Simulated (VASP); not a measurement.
# GaN (Cm) in VASP: single point with r2SCAN

Aim: the single point of GaN with r2SCAN.

Program: VASP 6.6.1. These are calculated values, not measurements. Logs are shortened: lines on timing, memory, paths and dates and some standing lists are left out, and cuts for length are marked.

## (1) The cell of the first run

The structure is monoclinic, space group Cm (No. 8). Conventional cell: a = 5.509 Å, b = 3.180 Å, c = 15.608 Å, α = 90.00°, β = 93.37°, γ = 90.00°. Ga (site symmetry m) has 4 N at 1.95 Å within 2.6 Å. Within 2.6 Å of Ga (site symmetry m) lie 4 N at 1.95 Å. Ga (site symmetry m) has 4 N at 1.95 Å within 2.6 Å. Within 2.6 Å of Ga (site symmetry m) lie 4 N at 1.95 Å. Ga (site symmetry m) has 4 N at 1.95 Å within 2.6 Å. Ga (site symmetry m) has 4 N at 1.95 to 2.15 Å within 2.6 Å. N (site symmetry m) has 4 Ga at 1.95 Å within 2.6 Å. N (site symmetry m) has 4 Ga at 1.95 Å within 2.6 Å.

## (2) Single point, r2SCAN

The input, POSCAR:

```
GaN
1.0
    2.2489367689     -2.2489367689      0.0000000000
    2.2489367689      0.0000000000     -2.2489367689
    9.7455425944      8.6208493162      8.6208493162
Ga N
6 6
Direct
    0.9340201400     -0.0659798600      0.3958000000
    0.2951368067      0.2951368067      0.2291333333
    0.5729034733      0.5729034733      0.5624666667
    0.8506701400      0.8506701400      0.8958000000
    0.2117868067      0.2117868067      0.7291333333
    0.6562534733      0.6562534733      0.0624666667
    0.5937409733      0.5937409733      0.4374666667
    0.9548576400      0.9548576400      0.2708000000
    0.2326243067      0.2326243067      0.6041333333
    0.5103909733      0.5103909733      0.9374666667
   -0.1284923600     -0.1284923600      0.7708000000
    0.3159743067      0.3159743067      0.1041333333
```

The input, INCAR.step1:

```
SYSTEM = GaN
PREC = Accurate
ENCUT = 520
ISMEAR = 0
SIGMA = 0.05
LREAL = .FALSE.
LASPH = .TRUE.
NELM = 100
NBANDS = 66
GGA = PE
ALGO = Normal
EDIFF = 1E-4
LWAVE = .TRUE.
LCHARG = .FALSE.
```

The input, INCAR.step2:

```
SYSTEM = GaN
PREC = Accurate
ENCUT = 520
EDIFF = 1E-6
ISMEAR = 0
SIGMA = 0.05
LREAL = .FALSE.
LASPH = .TRUE.
NELM = 100
ALGO = Normal
ISIF = 2
LWAVE = .FALSE.
LCHARG = .FALSE.
METAGGA = R2SCAN
LMIXTAU = .TRUE.
NBANDS = 66
ISTART = 1
```

The input, KPOINTS:

```
Automatic mesh
0
G
  10 10 2
  0 0 0
```

Potentials or basis: VASP PAW PBE potentials, release 64 (Ga_d, N).

Started as:

```console
$ cat potpaw_PBE.64/Ga_d/POTCAR potpaw_PBE.64/N/POTCAR > POTCAR
$ cp INCAR.step1 INCAR
$ mpirun -np 1 vasp_std > vasp.out
$ cp INCAR.step2 INCAR
$ mpirun -np 1 vasp_std > vasp.out
```

OUTCAR:

```text
SYSTEM = GaN
   PREC = Accurate
   ENCUT = 520
   EDIFF = 1E-6
   ISMEAR = 0
   LREAL = .FALSE.
   LASPH = .TRUE.
   NELM = 100
   ISIF = 2
   METAGGA = R2SCAN
   ISTART = 1

 ion  position               nearest neighbor table
   1  0.934  0.934  0.396-   8 1.95   7 1.95   7 1.95   7 1.95
   2  0.295  0.295  0.229-  12 1.95   8 1.95   8 1.95   8 1.95
   3  0.573  0.573  0.562-   9 1.95   9 1.95   9 1.95   7 1.95
   4  0.851  0.851  0.896-  11 1.95  10 1.95  10 1.95  10 1.95   6 2.75
   5  0.212  0.212  0.729-   9 1.95  11 1.95  11 1.95  11 1.95
   6  0.656  0.656  0.062-  12 1.95  12 1.95  12 1.95  10 2.15   4 2.75
   7  0.594  0.594  0.437-   3 1.95   1 1.95   1 1.95   1 1.95
   8  0.955  0.955  0.271-   1 1.95   2 1.95   2 1.95   2 1.95
   9  0.233  0.233  0.604-   3 1.95   3 1.95   3 1.95   5 1.95
  10  0.510  0.510  0.937-   4 1.95   4 1.95   4 1.95   6 2.15
  11  0.872  0.872  0.771-   4 1.95   5 1.95   5 1.95   5 1.95
  12  0.316  0.316  0.104-   6 1.95   6 1.95   6 1.95   2 1.95

  LATTYP: Found a base centered monoclinic cell.
 ALAT       =     5.5087475476
 B/A-ratio  =     0.5773502692
 C/A-ratio  =     2.8333352943
 COS(beta)  =    -0.0588352534

  Lattice vectors:

 A1 = (  -2.2489367689,   2.2489367689,   0.0000000000)
 A2 = (  -2.2489367689,   0.0000000000,   2.2489367689)
 A3 = (   9.7455425944,   8.6208493162,   8.6208493162)

Analysis of symmetry for initial positions (statically):
=====================================================================
 Subroutine PRICEL returns:
 Original cell was already a primitive cell.

 Routine SETGRP: Setting up the symmetry group for a
 base centered monoclinic supercell.

 Subroutine GETGRP returns: Found  2 space group operations
 (whereof  2 operations were pure point group operations)
 out of a pool of  4 trial point group operations.

The static configuration has the point symmetry C_1h.

Analysis of symmetry for dynamics (positions and initial velocities):
=====================================================================
 Subroutine PRICEL returns:
 Original cell was already a primitive cell.

 Routine SETGRP: Setting up the symmetry group for a
 base centered monoclinic supercell.

 Subroutine GETGRP returns: Found  2 space group operations
 (whereof  2 operations were pure point group operations)
 out of a pool of  4 trial point group operations.

The dynamic configuration has the point symmetry C_1h.

 Subroutine INISYM returns: Found  2 space group operations
 (whereof  2 operations are pure point group operations),
 and found     1 'primitive' translations

----------------------------------------------------------------------------------------

                                     Primitive cell

  volume of cell :     136.4938

  direct lattice vectors                    reciprocal lattice vectors
     2.248936769 -2.248936769  0.000000000     0.142041195 -0.302613369  0.142041195
     2.248936769  0.000000000 -2.248936769     0.142041195  0.142041195 -0.302613369
     9.745542594  8.620849316  8.620849316     0.037054547  0.037054547  0.037054547

  length of vectors
     3.180476879  3.180476879 15.608128854     0.363216538  0.363216538  0.064180358

  position of ions in fractional coordinates (direct lattice)
     0.934020140  0.934020140  0.395800000
     0.295136807  0.295136807  0.229133333
     0.572903473  0.572903473  0.562466667
     0.850670140  0.850670140  0.895800000
     0.211786807  0.211786807  0.729133333
     0.656253473  0.656253473  0.062466667
     0.593740973  0.593740973  0.437466667
     0.954857640  0.954857640  0.270800000
     0.232624307  0.232624307  0.604133333
     0.510390973  0.510390973  0.937466667
     0.871507640  0.871507640  0.770800000
     0.315974307  0.315974307  0.104133333

  ion indices of the primitive-cell ions
   primitive index   ion index
                 1           1
                 2           2
                 3           3
                 4           4
                 5           5
                 6           6
                 7           7
                 8           8
                 9           9
                10          10
                11          11
                12          12

----------------------------------------------------------------------------------------

 KPOINTS: Automatic mesh

Automatic generation of k-mesh.
 Grid dimensions read from file:
 generate k-points for:   10   10    2

 Generating k-lattice:

  Cartesian coordinates                     Fractional coordinates (reciprocal lattice)
     0.014204120 -0.030261337  0.014204120     0.100000000  0.000000000 -0.000000000
     0.014204120  0.014204120 -0.030261337     0.000000000  0.100000000 -0.000000000
     0.018527274  0.018527274  0.018527274     0.000000000  0.000000000  0.500000000

  Length of vectors
     0.036321654  0.036321654  0.032090179

  Shift w.r.t. Gamma in fractional coordinates (k-lattice)
     0.000000000  0.000000000  0.000000000

 Subroutine IBZKPT returns following result:
 ===========================================

 Found     62 irreducible k-points:

 Following reciprocal coordinates:
            Coordinates               Weight
  0.000000  0.000000  0.000000      1.000000
  0.100000  0.000000  0.000000      4.000000
  0.200000  0.000000  0.000000      4.000000
  0.300000  0.000000 -0.000000      4.000000
  0.400000  0.000000 -0.000000      4.000000
  0.500000  0.000000  0.000000      2.000000
[... 16 lines left out ...]
  0.300000  0.300000 -0.000000      2.000000
  0.400000  0.300000 -0.000000      4.000000
 [... further k-points ...]
   k-points           NKPTS =     62   k-points in BZ     NKDIM =     62   number of bands    NBANDS=     66
   number of dos      NEDOS =    301   number of ions     NIONS =     12
   total plane-waves  NPLWV =  69120
   dimension x,y,z NGX =    24 NGY =   24 NGZ =  120
   dimension x,y,z NGXF=    48 NGYF=   48 NGZF=  240
   ions per type =               6   6
   NGX,Y,Z   is equivalent  to a cutoff of  12.54, 12.54, 12.78 a.u.
   NGXF,Y,Z  is equivalent  to a cutoff of  25.09, 25.09, 25.56 a.u.
 SYSTEM =  GaN
   PREC   = accura    normal or accurate (medium, high low for compatibility)
   ISTART =      1    job   : 0-new  1-cont  2-samecut
   ICHARG =      0    charge: 1-file 2-atom 10-const
   ISPIN  =      1    spin polarized calculation?
   LNONCOLLINEAR =      F non collinear calculations
   LSORBIT =      F    spin-orbit coupling
   LASPH  =      T    aspherical Exc in radial PAW
   ENCUT  =  520.0 eV  38.22 Ry    6.18 a.u.   5.91  5.91 29.02*2*pi/ulx,y,z
   NELM   =    100;   NELMIN=  2; NELMDL=  0     # of ELM steps
   EDIFF  = 0.1E-05   stopping-criterion for ELM
   LREAL  =      F    real-space projection
   EDIFFG = 0.1E-04   stopping-criterion for IOM
   NSW    =      0    number of steps for IOM
   IBRION =     -1    ionic relax: 0-MD 1-quasi-New 2-CG
   NFREE  =      0    steps in history (QN), initial steepest desc. (CG)
   ISIF   =      2    stress and relaxation
   ISYM   =      2    0-nonsym 1-usesym 2-fastsym
   POTIM  = 0.5000    time-step for ionic-motion
   TEBEG  =    0.0;   TEEND  =   0.0 temperature during run
   PSTRESS=    0.0 pullay stress
   NELECT =     108.0000    total number of electrons
   NUPDOWN=      -1.0000    fix difference up-down
   EMIN   =  10.00;   EMAX   =-10.00  energy-range for DOS
   EFERMI =   0.00;   METHOD = LEGACY
   ISMEAR =     0;   SIGMA  =   0.05  broadening in eV -4-tet -1-fermi 0-gaus
   EFERMI_NEDOS =   21; number of points for ismear=-14 and -15
   IALGO  =     38    algorithm
   IMIX   =      4    mixing-type and parameters
     AMIX     =   0.40;   BMIX     =  1.00
     AMIX_MAG =   1.60;   BMIX_MAG =  1.00
  volume/ion in A,a.u.               =      11.37        76.76
  Fermi-wavevector in a.u.,A,eV,Ry     =   1.514183  2.861391 31.194768  2.292751
  Thomas-Fermi vector in A             =   2.623875
   LORBIT       =      0    0 simple, 1 ext, 2 COOP (PROOUT), +10 PAW based schemes
   METAGGA = R2SCAN    functional components
   LHFCALC =     F    Hartree Fock is set to
   AEXX    =    0.0000 exact exchange contribution
   IVDW    =     0    specifies the selected vdW correction
   LEPSILON=     F    determine dielectric tensor
   LRPA    =     F    only Hartree local field effects (RPA)
 non-spin polarized calculation
 Gauss-broadening in eV      SIGMA  =   0.05
  energy-cutoff  :      520.00
  volume of cell :      136.49
 maximum number of plane-waves:      3706
   NGX = 11   NGY = 11   NGZ = 57

 number of electron     107.9999970 magnetization

 Free energy of the ion-electron system (eV)
  ---------------------------------------------------
  ext. energy  EPLUGINS =         0.00000000
  ---------------------------------------------------
  free energy    TOTEN  =      -130.47981984 eV

  energy without entropy =     -130.47981984  energy(sigma->0) =     -130.47981984

 E-fermi :   5.5832     XC(G=0): -12.6830

 val. band max:        5.3627033160   @ k =   0.0000   0.0000   0.0000
 cond. band min:       7.0492631778   @ k =   0.0000   0.0000   0.0000
 fundamental gap:      1.6865598618
 Fermi energy:         5.5831872541

 k-point     1 :       0.0000    0.0000    0.0000
  band No.  band energies     occupation
      1     -11.7527      2.00000
      2     -11.4473      2.00000
      3     -11.3143      2.00000
      4     -10.9273      2.00000
      5     -10.7823      2.00000
      6     -10.5293      2.00000
[... 58 lines left out ...]
     65      15.1074      0.00000
     66      15.3257      0.00000

 k-point     2 :       0.1000    0.0000    0.0000
  band No.  band energies     occupation
      1     -11.6578      2.00000
      2     -11.3653      2.00000
      3     -11.2306      2.00000
      4     -10.8810      2.00000
      5     -10.7362      2.00000
      6     -10.4931      2.00000
[... 1507 lines left out ...]
     65      14.2322      0.00000
     66      14.4657      0.00000

 k-point    24 :       0.4000    0.3000   -0.0000
  band No.  band energies     occupation
      1     -11.0129      2.00000
      2     -10.8048      2.00000
      3     -10.6848      2.00000
      4     -10.5739      2.00000
      5     -10.4570      2.00000
      6     -10.2827      2.00000
[... 58 lines left out ...]
     65      14.0398      0.00000
     66      14.3168      0.00000

 [... further k-points ...]
[... 5 lines left out ...]
  --------------------------------------------------------------------------------------
  -------------------------------------------------------------------------------------
  Total       -3.9579285      2.7817077      2.7817077     -0.2685798      3.1383532     -0.2686179
  in kB      -46.4585390     32.6519482     32.6519482     -3.1526153     36.8382870     -3.1530626
  external PRESSURE =       6.2817858 kB  Pullay stress =       0.0000000 kB

 VOLUME and BASIS-vectors are now :
 -----------------------------------------------------------------------------
  energy-cutoff  :      520.00
  volume of cell :      136.49
      direct lattice vectors                 reciprocal lattice vectors
     2.248936769 -2.248936769  0.000000000     0.142041195 -0.302613369  0.142041195
     2.248936769  0.000000000 -2.248936769     0.142041195  0.142041195 -0.302613369
     9.745542594  8.620849316  8.620849316     0.037054547  0.037054547  0.037054547

 POSITION                                       TOTAL-FORCE (eV/Angst)
 -----------------------------------------------------------------------------------
      8.05839      1.31158      1.31158         0.050163      0.046983      0.046983
      3.56052      1.31158      1.31158         0.022168      0.131104      0.131104
      8.05839      3.56052      3.56052         0.038558      0.053801      0.053801
     12.55626      5.80945      5.80945        -0.029665     -0.402257     -0.402257
      8.05839      5.80945      5.80945         0.038221      0.064172      0.064172
      3.56052     -0.93736     -0.93736        -1.246436      0.260060      0.260060
      6.93392      2.43605      2.43605        -0.050984     -0.048289     -0.048289
      6.93392      0.18711      0.18711        -0.066313     -0.020882     -0.020882
      6.93392      4.68499      4.68499        -0.042050     -0.053454     -0.053454
     11.43180      6.93392      6.93392         1.500294     -0.324010     -0.324010
     11.43180      4.68499      4.68499         0.004073     -0.109958     -0.109958
      2.43605      0.18711      0.18711        -0.218029      0.402730      0.402730
 -----------------------------------------------------------------------------------
    total drift:                               -0.095354     -0.093862     -0.093862

  FREE ENERGIE OF THE ION-ELECTRON SYSTEM (eV)
  ---------------------------------------------------
  free  energy   TOTEN  =      -130.4798198443 eV

  energy  without entropy=     -130.4798198443  energy(sigma->0) =     -130.47981984
```

Wall time 31 min (1 thread of Intel Xeon 8259CL, shared host); peak memory 0.53 GiB.

Results:

```
Free energy            : -130.4798 eV
Pressure               : 0.6 GPa
Largest force          : 1.569 eV/Å
Band gap on the k mesh : 1.69 eV
```

Forces in eV/Å, atoms in the order of the input:
```
Ga   0.050  0.047  0.047
Ga   0.022  0.131  0.131
Ga   0.039  0.054  0.054
Ga  -0.030 -0.402 -0.402
Ga   0.038  0.064  0.064
Ga  -1.246  0.260  0.260
N   -0.051 -0.048 -0.048
N   -0.066 -0.021 -0.021
N   -0.042 -0.053 -0.053
N    1.500 -0.324 -0.324
N    0.004 -0.110 -0.110
N   -0.218  0.403  0.403
```

Levels at points of the mesh, in eV from the valence-band top:
```
           k point  band 50  band 51  band 52  band 53  band 54  band 55  band 56  band 57  band 58  band 59
(0.00, 0.00, 0.00)    -0.50    -0.44    -0.28    -0.21     0.00     1.69     3.24     3.53     4.64     4.71
(0.50, 0.00, 0.00)    -2.32    -1.95    -1.68    -1.34    -0.74     3.18     4.23     4.62     4.98     5.63
(0.50, 0.50, 0.00)    -1.84    -1.84    -1.72    -1.37    -1.24     3.47     3.93     4.61     5.01     5.86
(0.00, 0.00, 0.50)    -0.67    -0.44    -0.40    -0.22    -0.21     2.19     2.57     4.09     4.27     4.85
(0.50, 0.00, 0.50)    -2.08    -1.74    -1.64    -1.34    -0.89     3.38     3.83     4.73     5.38     5.66
(0.50, 0.50, 0.50)    -2.18    -1.96    -1.49    -1.48    -1.30     3.60     3.85     4.58     5.28     5.51
```

Caveat: the PAW data sets were made with another functional, which shifts forces and pressure a little.
